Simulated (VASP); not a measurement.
# K in VASP: single point with PBE

Aim: the single point of K with PBE.

Everything below comes from runs of VASP 6.6.1. Logs are shortened: lines on timing, memory, paths and dates and some standing lists are left out, and cuts for length are marked.

## Step 1: The cell of the first run

The cell holds a sublattice, 1 atom: a = 8.128 Å, b = 8.128 Å, c = 8.128 Å, α = 60.00°, β = 60.00°, γ = 60.00°.

## Step 2: Single point, PBE

INCAR

```
  PREC = Accurate
  ENCUT = 400
  EDIFF = 1E-6
  ISMEAR = 0
  SIGMA = 0.1
  LREAL = F
  LASPH = T
  NELM = 120
  ALGO = Normal
  ISIF = 2
  LWAVE = F
  LCHARG = F
  GGA = PE
  NBANDS = 10
  GGA_COMPAT = F
```

KPOINTS

```
Automatic mesh
0
Gamma
  4 4 4
```

POSCAR

```
K
1.0
    0.0000000000      5.7472630000      5.7472630000
    5.7472630000      0.0000000000      5.7472630000
    5.7472630000      5.7472630000      0.0000000000
K
1
Direct
    0.5000000000      0.5000000000      0.5000000000
```

Potentials or basis: VASP PAW PBE potentials, release 64 (K_sv).

On the command line:

```
$ cat potpaw_PBE.64/K_sv/POTCAR > POTCAR
$ mpirun -np 1 vasp_std > vasp.out
```

OUTCAR:

```text
PREC = Accurate
   ENCUT = 400
   EDIFF = 1E-6
   ISMEAR = 0
   LREAL = F
   LASPH = T
   NELM = 120
   ISIF = 2
   GGA = PE

 ion  position               nearest neighbor table
   1  0.500  0.500  0.500-

  LATTYP: Found a face centered cubic cell.
 ALAT       =    11.4945260000

  Lattice vectors:

 A1 = (   0.0000000000,   5.7472630000,   5.7472630000)
 A2 = (   5.7472630000,   0.0000000000,   5.7472630000)
 A3 = (   5.7472630000,   5.7472630000,   0.0000000000)

Analysis of symmetry for initial positions (statically):
=====================================================================
 Subroutine PRICEL returns:
 Original cell was already a primitive cell.

 Routine SETGRP: Setting up the symmetry group for a
 face centered cubic supercell.

 Subroutine GETGRP returns: Found 48 space group operations
 (whereof 48 operations were pure point group operations)
 out of a pool of 48 trial point group operations.

The static configuration has the point symmetry O_h .

Analysis of symmetry for dynamics (positions and initial velocities):
=====================================================================
 Subroutine PRICEL returns:
 Original cell was already a primitive cell.

 Routine SETGRP: Setting up the symmetry group for a
 face centered cubic supercell.

 Subroutine GETGRP returns: Found 48 space group operations
 (whereof 48 operations were pure point group operations)
 out of a pool of 48 trial point group operations.

The dynamic configuration has the point symmetry O_h .

 Subroutine INISYM returns: Found 48 space group operations
 (whereof 48 operations are pure point group operations),
 and found     1 'primitive' translations

----------------------------------------------------------------------------------------

                                     Primitive cell

  volume of cell :     379.6761

  direct lattice vectors                    reciprocal lattice vectors
     0.000000000  5.747263000  5.747263000    -0.086997933  0.086997933  0.086997933
     5.747263000  0.000000000  5.747263000     0.086997933 -0.086997933  0.086997933
     5.747263000  5.747263000  0.000000000     0.086997933  0.086997933 -0.086997933

  length of vectors
     8.127857281  8.127857281  8.127857281     0.150684840  0.150684840  0.150684840

  position of ions in fractional coordinates (direct lattice)
     0.500000000  0.500000000  0.500000000

  ion indices of the primitive-cell ions
   primitive index   ion index
                 1           1

----------------------------------------------------------------------------------------

 KPOINTS: Automatic mesh

Automatic generation of k-mesh.
 Grid dimensions read from file:
 generate k-points for:    4    4    4

 Generating k-lattice:

  Cartesian coordinates                     Fractional coordinates (reciprocal lattice)
    -0.021749483  0.021749483  0.021749483     0.250000000  0.000000000  0.000000000
     0.021749483 -0.021749483  0.021749483     0.000000000  0.250000000  0.000000000
     0.021749483  0.021749483 -0.021749483     0.000000000  0.000000000  0.250000000

  Length of vectors
     0.037671210  0.037671210  0.037671210

  Shift w.r.t. Gamma in fractional coordinates (k-lattice)
     0.000000000  0.000000000  0.000000000

 Subroutine IBZKPT returns following result:
 ===========================================

 Found      8 irreducible k-points:

 Following reciprocal coordinates:
            Coordinates               Weight
  0.000000  0.000000  0.000000      1.000000
  0.250000  0.000000  0.000000      8.000000
  0.500000  0.000000  0.000000      4.000000
  0.250000  0.250000  0.000000      6.000000
  0.500000  0.250000  0.000000     24.000000
 -0.250000  0.250000  0.000000     12.000000
  0.500000  0.500000  0.000000      3.000000
 -0.250000  0.500000  0.250000      6.000000
   k-points           NKPTS =      8   k-points in BZ     NKDIM =      8   number of bands    NBANDS=     10
   number of dos      NEDOS =    301   number of ions     NIONS =      1
   total plane-waves  NPLWV = 157464
   dimension x,y,z NGX =    54 NGY =   54 NGZ =   54
   dimension x,y,z NGXF=   108 NGYF=  108 NGZF=  108
   ions per type =               1
   NGX,Y,Z   is equivalent  to a cutoff of  11.05, 11.05, 11.05 a.u.
   NGXF,Y,Z  is equivalent  to a cutoff of  22.09, 22.09, 22.09 a.u.
 SYSTEM =  unknown system
   PREC   = accura    normal or accurate (medium, high low for compatibility)
   ISTART =      0    job   : 0-new  1-cont  2-samecut
   ICHARG =      2    charge: 1-file 2-atom 10-const
   ISPIN  =      1    spin polarized calculation?
   LNONCOLLINEAR =      F non collinear calculations
   LSORBIT =      F    spin-orbit coupling
   LASPH  =      T    aspherical Exc in radial PAW
   ENCUT  =  400.0 eV  29.40 Ry    5.42 a.u.  13.25 13.25 13.25*2*pi/ulx,y,z
   NELM   =    120;   NELMIN=  2; NELMDL= -5     # of ELM steps
   EDIFF  = 0.1E-05   stopping-criterion for ELM
   LREAL  =      F    real-space projection
   EDIFFG = 0.1E-04   stopping-criterion for IOM
   NSW    =      0    number of steps for IOM
   IBRION =     -1    ionic relax: 0-MD 1-quasi-New 2-CG
   NFREE  =      0    steps in history (QN), initial steepest desc. (CG)
   ISIF   =      2    stress and relaxation
   ISYM   =      2    0-nonsym 1-usesym 2-fastsym
   POTIM  = 0.5000    time-step for ionic-motion
   TEBEG  =    0.0;   TEEND  =   0.0 temperature during run
   PSTRESS=    0.0 pullay stress
   NELECT =       9.0000    total number of electrons
   NUPDOWN=      -1.0000    fix difference up-down
   EMIN   =  10.00;   EMAX   =-10.00  energy-range for DOS
   EFERMI =   0.00;   METHOD = LEGACY
   ISMEAR =     0;   SIGMA  =   0.10  broadening in eV -4-tet -1-fermi 0-gaus
   EFERMI_NEDOS =   21; number of points for ismear=-14 and -15
   IALGO  =     38    algorithm
   IMIX   =      4    mixing-type and parameters
     AMIX     =   0.40;   BMIX     =  1.00
     AMIX_MAG =   1.60;   BMIX_MAG =  1.00
  volume/ion in A,a.u.               =     379.68      2562.18
  Fermi-wavevector in a.u.,A,eV,Ry     =   0.470274  0.888690  3.009036  0.221158
  Thomas-Fermi vector in A             =   1.462277
   LORBIT       =      0    0 simple, 1 ext, 2 COOP (PROOUT), +10 PAW based schemes
   GGA     = PE    functional components
   LHFCALC =     F    Hartree Fock is set to
   AEXX    =    0.0000 exact exchange contribution
   IVDW    =     0    specifies the selected vdW correction
   LEPSILON=     F    determine dielectric tensor
   LRPA    =     F    only Hartree local field effects (RPA)
 non-spin polarized calculation
 Gauss-broadening in eV      SIGMA  =   0.10
  energy-cutoff  :      400.00
  volume of cell :      379.68
 maximum number of plane-waves:      6934
 NGX is ok and might be reduce to    54
   NGX = 27   NGY = 27   NGZ = 27

 number of electron       8.9999999 magnetization

 Free energy of the ion-electron system (eV)
  ---------------------------------------------------
  ext. energy  EPLUGINS =         0.00000000
  ---------------------------------------------------
  free energy    TOTEN  =        -0.23353177 eV

  energy without entropy =       -0.21029516  energy(sigma->0) =       -0.22191346

 E-fermi :  -1.7583     XC(G=0):  -2.7654

 val. band max:       -1.7694024105   @ k =   0.5000   0.0000   0.0000
 cond. band min:      -1.6939636195   @ k =   0.5000   0.2500   0.0000
 fundamental gap:      0.0754387910
 Fermi energy:        -1.7582773632

 k-point     1 :       0.0000    0.0000    0.0000
  band No.  band energies     occupation
      1     -34.9764      2.00000
      2     -18.4393      2.00000
      3     -18.4393      2.00000
      4     -18.4393      2.00000
      5      -2.3225      2.00000
      6       0.8698      0.00000
      7       0.8698      0.00000
      8       0.8761      0.00000
      9       0.8766      0.00000
     10       0.8766      0.00000

 k-point     2 :       0.2500    0.0000    0.0000
  band No.  band energies     occupation
      1     -34.9764      2.00000
      2     -18.4394      2.00000
      3     -18.4394      2.00000
      4     -18.4394      2.00000
      5      -2.1290      2.00000
      6      -0.2959      0.00000
      7       0.6276      0.00000
      8       0.6276      0.00000
      9       0.7545      0.00000
     10       1.0219      0.00000

 k-point     3 :       0.5000    0.0000    0.0000
  band No.  band energies     occupation
      1     -34.9764      2.00000
      2     -18.4394      2.00000
      3     -18.4394      2.00000
      4     -18.4394      2.00000
      5      -1.7694      1.12502
      6      -1.0442      0.00000
      7       0.6058      0.00000
      8       0.6058      0.00000
      9       0.6302      0.00000
     10       0.7984      0.00000

 k-point     4 :       0.2500    0.2500    0.0000
  band No.  band energies     occupation
      1     -34.9764      2.00000
      2     -18.4394      2.00000
      3     -18.4394      2.00000
      4     -18.4394      2.00000
      5      -2.0628      1.99998
      6      -0.0453      0.00000
      7       0.2725      0.00000
      8       0.2725      0.00000
      9       0.4231      0.00000
     10       0.6197      0.00000

 k-point     5 :       0.5000    0.2500    0.0000
  band No.  band energies     occupation
      1     -34.9764      2.00000
      2     -18.4394      2.00000
      3     -18.4394      2.00000
      4     -18.4394      2.00000
      5      -1.6940      0.36307
      6      -0.7828      0.00000
      7      -0.2793      0.00000
      8       0.2169      0.00000
      9       0.3827      0.00000
     10       1.1508      0.00000

 k-point     6 :      -0.2500    0.2500    0.0000
  band No.  band energies     occupation
      1     -34.9764      2.00000
      2     -18.4394      2.00000
      3     -18.4394      2.00000
      4     -18.4393      2.00000
      5      -1.8365      1.73157
      6      -0.5711      0.00000
      7      -0.3773      0.00000
      8       0.4751      0.00000
      9       0.6499      0.00000
     10       1.2613      0.00000

 k-point     7 :       0.5000    0.5000    0.0000
  band No.  band energies     occupation
      1     -34.9764      2.00000
      2     -18.4394      2.00000
      3     -18.4394      2.00000
      4     -18.4394      2.00000
      5      -1.5396      0.00199
      6      -0.8812      0.00000
      7       0.0515      0.00000
      8       0.0515      0.00000
      9       0.1699      0.00000
     10       0.1813      0.00000

 k-point     8 :      -0.2500    0.5000    0.2500
  band No.  band energies     occupation
      1     -34.9764      2.00000
      2     -18.4394      2.00000
      3     -18.4394      2.00000
      4     -18.4394      2.00000
      5      -1.5003      0.00026
      6      -0.6273      0.00000
      7      -0.6273      0.00000
      8      -0.4244      0.00000
      9       1.1766      0.00000
     10       1.1808      0.00000

------------------------ aborting loop because EDIFF is reached ----------------------------------------

  FORCE on cell =-STRESS in cart. coord.  units (eV):
  Direction    XX          YY          ZZ          XY          YZ          ZX
  --------------------------------------------------------------------------------------
  -------------------------------------------------------------------------------------
  Total       -0.3905478     -0.3905478     -0.3905478     -0.0000000      0.0000000     -0.0000000
  in kB       -1.6480545     -1.6480545     -1.6480545     -0.0000000      0.0000000     -0.0000000
  external PRESSURE =      -1.6480545 kB  Pullay stress =       0.0000000 kB

 VOLUME and BASIS-vectors are now :
 -----------------------------------------------------------------------------
  energy-cutoff  :      400.00
  volume of cell :      379.68
      direct lattice vectors                 reciprocal lattice vectors
     0.000000000  5.747263000  5.747263000    -0.086997933  0.086997933  0.086997933
     5.747263000  0.000000000  5.747263000     0.086997933 -0.086997933  0.086997933
     5.747263000  5.747263000  0.000000000     0.086997933  0.086997933 -0.086997933

 POSITION                                       TOTAL-FORCE (eV/Angst)
 -----------------------------------------------------------------------------------
      5.74726      5.74726      5.74726         0.000000      0.000000      0.000000
 -----------------------------------------------------------------------------------
    total drift:                                0.000000      0.000000     -0.000000

  FREE ENERGIE OF THE ION-ELECTRON SYSTEM (eV)
  ---------------------------------------------------
  free  energy   TOTEN  =        -0.2335317651 eV

  energy  without entropy=       -0.2102951617  energy(sigma->0) =       -0.22191346
```

It took 49 s on 1 thread of Intel Xeon 6975P-C (Granite Rapids), shared host; peak memory 0.34 GiB.

Results:

| Item | Value |
| --- | --- |
| Free energy | -0.2335 eV |
| Pressure | -0.2 GPa |
| Band gap on the k mesh | zero (an odd number of electrons rules out a gap without spin polarisation) |

The gap in the log of VASP goes by the Fermi energy; the results here count the filled bands.